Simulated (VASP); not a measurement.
# BN (F-43m) in VASP: relaxation of cell and atoms with PBE

Aim: the relaxation of cell and atoms of BN with PBE.

Program: VASP 6.6.1. These are calculated values, not measurements. Logs are shortened: lines on timing, memory, paths and dates and some standing lists are left out, and cuts for length are marked.

**1. The cell of the first run**

Symmetry: F-43m, No. 216, cubic system. Conventional cell: a = 3.626 Å, b = 3.626 Å, c = 3.626 Å, α = 90.00°, β = 90.00°, γ = 90.00°. Within 2.1 Å of B (site symmetry -43m) lie 4 N at 1.57 Å. N (site symmetry -43m) has 4 B at 1.57 Å within 2.1 Å.

**2. Relaxation of cell and atoms, PBE**

Input file INCAR:

```
PREC = Accurate
ENCUT = 600
EDIFF = 1E-7
ISMEAR = 0
SIGMA = 0.02
LREAL = False
LASPH = True
NELM = 120
ALGO = Normal
ISIF = 3
LWAVE = False
LCHARG = False
GGA = PE
IBRION = 2
NSW = 100
EDIFFG = -0.002
GGA_COMPAT = False
NELMIN = 4
```

Input file KPOINTS:

```
regular mesh
0
Gamma
  12 12 12
```

Input file POSCAR:

```
BN
1.0
    0.0000000000      1.8130010000      1.8130010000
    1.8130010000      0.0000000000      1.8130010000
    1.8130010000      1.8130010000      0.0000000000
B N
1 1
Direct
    0.0000000000      0.0000000000      0.0000000000
    0.2500000000      0.2500000000      0.2500000000
```

Potentials or basis: VASP PAW PBE potentials, release 64 (B, N).

The run is started by

```
$ cat potpaw_PBE.64/B/POTCAR potpaw_PBE.64/N/POTCAR > POTCAR
$ mpirun -np 1 vasp_std > vasp.out
```

OUTCAR:

```text
PREC = Accurate
   ENCUT = 600
   EDIFF = 1E-7
   ISMEAR = 0
   LREAL = False
   LASPH = True
   NELM = 120
   ISIF = 3
   GGA = PE
   IBRION = 2
   NSW = 100
   EDIFFG = -0.002
   NELMIN = 4

 ion  position               nearest neighbor table
   1  0.000  0.000  0.000-   2 1.57   2 1.57   2 1.57   2 1.57
   2  0.250  0.250  0.250-   1 1.57   1 1.57   1 1.57   1 1.57

  LATTYP: Found a face centered cubic cell.
 ALAT       =     3.6260020000

  Lattice vectors:

 A1 = (   0.0000000000,   1.8130010000,   1.8130010000)
 A2 = (   1.8130010000,   0.0000000000,   1.8130010000)
 A3 = (   1.8130010000,   1.8130010000,   0.0000000000)

Analysis of symmetry for initial positions (statically):
=====================================================================
 Subroutine PRICEL returns:
 Original cell was already a primitive cell.

 Routine SETGRP: Setting up the symmetry group for a
 face centered cubic supercell.

 Subroutine GETGRP returns: Found 24 space group operations
 (whereof 24 operations were pure point group operations)
 out of a pool of 48 trial point group operations.

The static configuration has the point symmetry T_d .

Analysis of symmetry for dynamics (positions and initial velocities):
=====================================================================
 Subroutine PRICEL returns:
 Original cell was already a primitive cell.

 Routine SETGRP: Setting up the symmetry group for a
 face centered cubic supercell.

 Subroutine GETGRP returns: Found 24 space group operations
 (whereof 24 operations were pure point group operations)
 out of a pool of 48 trial point group operations.

The dynamic configuration has the point symmetry T_d .

 Subroutine INISYM returns: Found 24 space group operations
 (whereof 24 operations are pure point group operations),
 and found     1 'primitive' translations

----------------------------------------------------------------------------------------

                                     Primitive cell

  volume of cell :      11.9186

  direct lattice vectors                    reciprocal lattice vectors
     0.000000000  1.813001000  1.813001000    -0.275785838  0.275785838  0.275785838
     1.813001000  0.000000000  1.813001000     0.275785838 -0.275785838  0.275785838
     1.813001000  1.813001000  0.000000000     0.275785838  0.275785838 -0.275785838

  length of vectors
     2.563970603  2.563970603  2.563970603     0.477675083  0.477675083  0.477675083

  position of ions in fractional coordinates (direct lattice)
     0.000000000  0.000000000  0.000000000
     0.250000000  0.250000000  0.250000000

  ion indices of the primitive-cell ions
   primitive index   ion index
                 1           1
                 2           2

----------------------------------------------------------------------------------------

 KPOINTS: regular mesh

Automatic generation of k-mesh.
 Grid dimensions read from file:
 generate k-points for:   12   12   12

 Generating k-lattice:

  Cartesian coordinates                     Fractional coordinates (reciprocal lattice)
    -0.022982153  0.022982153  0.022982153     0.083333333  0.000000000  0.000000000
     0.022982153 -0.022982153  0.022982153     0.000000000  0.083333333  0.000000000
     0.022982153  0.022982153 -0.022982153     0.000000000  0.000000000  0.083333333

  Length of vectors
     0.039806257  0.039806257  0.039806257

  Shift w.r.t. Gamma in fractional coordinates (k-lattice)
     0.000000000  0.000000000  0.000000000

 Subroutine IBZKPT returns following result:
 ===========================================

 Found     72 irreducible k-points:

 Following reciprocal coordinates:
            Coordinates               Weight
  0.000000  0.000000  0.000000      1.000000
  0.083333  0.000000  0.000000      8.000000
  0.166667  0.000000  0.000000      8.000000
  0.250000  0.000000  0.000000      8.000000
  0.333333  0.000000  0.000000      8.000000
  0.416667  0.000000  0.000000      8.000000
[... 16 lines left out ...]
  0.500000  0.166667  0.000000     24.000000
 -0.416667  0.166667  0.000000     24.000000
 [... further k-points ...]
   k-points           NKPTS =     72   k-points in BZ     NKDIM =     72   number of bands    NBANDS=      8
   number of dos      NEDOS =    301   number of ions     NIONS =      2
   total plane-waves  NPLWV =   8000
   dimension x,y,z NGX =    20 NGY =   20 NGZ =   20
   dimension x,y,z NGXF=    40 NGYF=   40 NGZF=   40
   ions per type =               1   1
   NGX,Y,Z   is equivalent  to a cutoff of  12.97, 12.97, 12.97 a.u.
   NGXF,Y,Z  is equivalent  to a cutoff of  25.94, 25.94, 25.94 a.u.
 SYSTEM =  unknown system
   PREC   = accura    normal or accurate (medium, high low for compatibility)
   ISTART =      0    job   : 0-new  1-cont  2-samecut
   ICHARG =      2    charge: 1-file 2-atom 10-const
   ISPIN  =      1    spin polarized calculation?
   LNONCOLLINEAR =      F non collinear calculations
   LSORBIT =      F    spin-orbit coupling
   LASPH  =      T    aspherical Exc in radial PAW
   ENCUT  =  600.0 eV  44.10 Ry    6.64 a.u.   5.12  5.12  5.12*2*pi/ulx,y,z
   NELM   =    120;   NELMIN=  4; NELMDL= -5     # of ELM steps
   EDIFF  = 0.1E-06   stopping-criterion for ELM
   LREAL  =      F    real-space projection
   EDIFFG = -.2E-02   stopping-criterion for IOM
   NSW    =    100    number of steps for IOM
   IBRION =      2    ionic relax: 0-MD 1-quasi-New 2-CG
   NFREE  =      1    steps in history (QN), initial steepest desc. (CG)
   ISIF   =      3    stress and relaxation
   ISYM   =      2    0-nonsym 1-usesym 2-fastsym
   POTIM  = 0.5000    time-step for ionic-motion
   TEBEG  =    0.0;   TEEND  =   0.0 temperature during run
   PSTRESS=    0.0 pullay stress
   NELECT =       8.0000    total number of electrons
   NUPDOWN=      -1.0000    fix difference up-down
   EMIN   =  10.00;   EMAX   =-10.00  energy-range for DOS
   EFERMI =   0.00;   METHOD = LEGACY
   ISMEAR =     0;   SIGMA  =   0.02  broadening in eV -4-tet -1-fermi 0-gaus
   EFERMI_NEDOS =   21; number of points for ismear=-14 and -15
   IALGO  =     38    algorithm
   IMIX   =      4    mixing-type and parameters
     AMIX     =   0.40;   BMIX     =  1.00
     AMIX_MAG =   1.60;   BMIX_MAG =  1.00
  volume/ion in A,a.u.               =       5.96        40.22
  Fermi-wavevector in a.u.,A,eV,Ry     =   1.433387  2.708709 27.954506  2.054598
  Thomas-Fermi vector in A             =   2.552911
   LORBIT       =      0    0 simple, 1 ext, 2 COOP (PROOUT), +10 PAW based schemes
   GGA     = PE    functional components
   LHFCALC =     F    Hartree Fock is set to
   AEXX    =    0.0000 exact exchange contribution
   IVDW    =     0    specifies the selected vdW correction
   LEPSILON=     F    determine dielectric tensor
   LRPA    =     F    only Hartree local field effects (RPA)
 conjugate gradient relaxation of ions
 non-spin polarized calculation
 Gauss-broadening in eV      SIGMA  =   0.02
  energy-cutoff  :      600.00
  volume of cell :       11.92
 maximum number of plane-waves:       415
   NGX = 11   NGY = 11   NGZ = 11

--------------------------------------- Ionic step        1  -------------------------------------------

 number of electron       7.9999999 magnetization

 Free energy of the ion-electron system (eV)
  ---------------------------------------------------
  ext. energy  EPLUGINS =         0.00000000
  ---------------------------------------------------
  free energy    TOTEN  =       -17.45463426 eV

  energy without entropy =      -17.45463426  energy(sigma->0) =      -17.45463426

------------------------ aborting loop because EDIFF is reached ----------------------------------------

  FORCE on cell =-STRESS in cart. coord.  units (eV):
  Direction    XX          YY          ZZ          XY          YZ          ZX
  --------------------------------------------------------------------------------------
  -------------------------------------------------------------------------------------
  Total       -0.0333072     -0.0333072     -0.0333072      0.0000000     -0.0000000      0.0000000
  in kB       -4.4773876     -4.4773876     -4.4773876      0.0000000     -0.0000000      0.0000000
  external PRESSURE =      -4.4773876 kB  Pullay stress =       0.0000000 kB
[... 57 lines left out ...]
  energy  without entropy=      -17.4546348319  energy(sigma->0) =      -17.45463483

--------------------------------------- Ionic step        3  -------------------------------------------

 number of electron       7.9999999 magnetization

 Free energy of the ion-electron system (eV)
  ---------------------------------------------------
  ext. energy  EPLUGINS =         0.00000000
  ---------------------------------------------------
  free energy    TOTEN  =       -17.45465476 eV

  energy without entropy =      -17.45465476  energy(sigma->0) =      -17.45465476

 E-fermi :   7.4030     XC(G=0): -12.7832

 val. band max:        7.3056789742   @ k =   0.0000   0.0000   0.0000
 cond. band min:      11.7567544499   @ k =   0.5000   0.5000   0.0000
 fundamental gap:      4.4510754757
 Fermi energy:         7.4030371493

 k-point     1 :       0.0000    0.0000    0.0000
  band No.  band energies     occupation
      1     -12.8357      2.00000
      2       7.3057      2.00000
      3       7.3057      2.00000
      4       7.3057      2.00000
      5      16.0878      0.00000
      6      16.0878      0.00000
      7      16.0878      0.00000
      8      17.5276      0.00000
[... 243 lines left out ...]
 k-point    24 :      -0.4167    0.1667    0.0000
  band No.  band energies     occupation
      1      -8.2958      2.00000
      2      -2.6243      2.00000
      3       3.2091      2.00000
      4       4.7590      2.00000
      5      16.5788      0.00000
      6      19.4140      0.00000
      7      19.4893      0.00000
      8      22.8931      0.00000

 [... further k-points ...]

------------------------ aborting loop because EDIFF is reached ----------------------------------------

  FORCE on cell =-STRESS in cart. coord.  units (eV):
  Direction    XX          YY          ZZ          XY          YZ          ZX
  --------------------------------------------------------------------------------------
  -------------------------------------------------------------------------------------
  Total        0.0005662      0.0005662      0.0005662      0.0000000      0.0000000      0.0000000
  in kB        0.0762107      0.0762107      0.0762107      0.0000000      0.0000000      0.0000000
  external PRESSURE =       0.0762107 kB  Pullay stress =       0.0000000 kB
[... 17 lines left out ...]
  FREE ENERGIE OF THE ION-ELECTRON SYSTEM (eV)
  ---------------------------------------------------
  free  energy   TOTEN  =       -17.4546547555 eV

  energy  without entropy=      -17.4546547555  energy(sigma->0) =      -17.45465476

 reached required accuracy - stopping structural energy minimisation
```

It took 23 s on 1 thread of Intel Xeon 8481C, shared host; peak memory 0.12 GiB.

Results:

```yaml
Free_energy: -17.4547 eV
Relaxed_volume: 5.95 Å³/atom
Relaxed_cell: a = 2.563 Å, b = 2.563 Å, c = 2.563 Å, α = 60.00°, β = 60.00°, γ = 60.00°
Space_group_after_relaxing_to_0.1_Å: F-43m (No. 216)
Energy_gained_by_relaxing: 0.0 meV/atom
Ionic_steps: 3
Pressure_after_relaxing: 0.0 GPa
Band_gap_on_the_k_mesh: 4.45 eV (least direct gap 8.78 eV)
```

Final structure:
```xyz
2
Lattice="0.0000 1.8123 1.8123 1.8123 0.0000 1.8123 1.8123 1.8123 0.0000" Properties=species:S:1:pos:R:3 pbc="T T T"
B     0.0000    0.0000    0.0000
N     0.9061    0.9061    0.9061
```

Levels at points of the mesh, in eV from the valence-band top:
```
           k point  band 1  band 2  band 3  band 4  band 5  band 6  band 7  band 8
(0.00, 0.00, 0.00)  -20.14    0.00    0.00    0.00    8.78    8.78    8.78   10.22
(0.50, 0.00, 0.00)  -15.96  -10.62   -1.93   -1.93   10.04   10.66   10.66   15.18
(0.50, 0.50, 0.00)  -14.61   -8.86   -4.87   -4.87    4.45    9.19   17.80   17.80
```

A k mesh can miss the band edges.
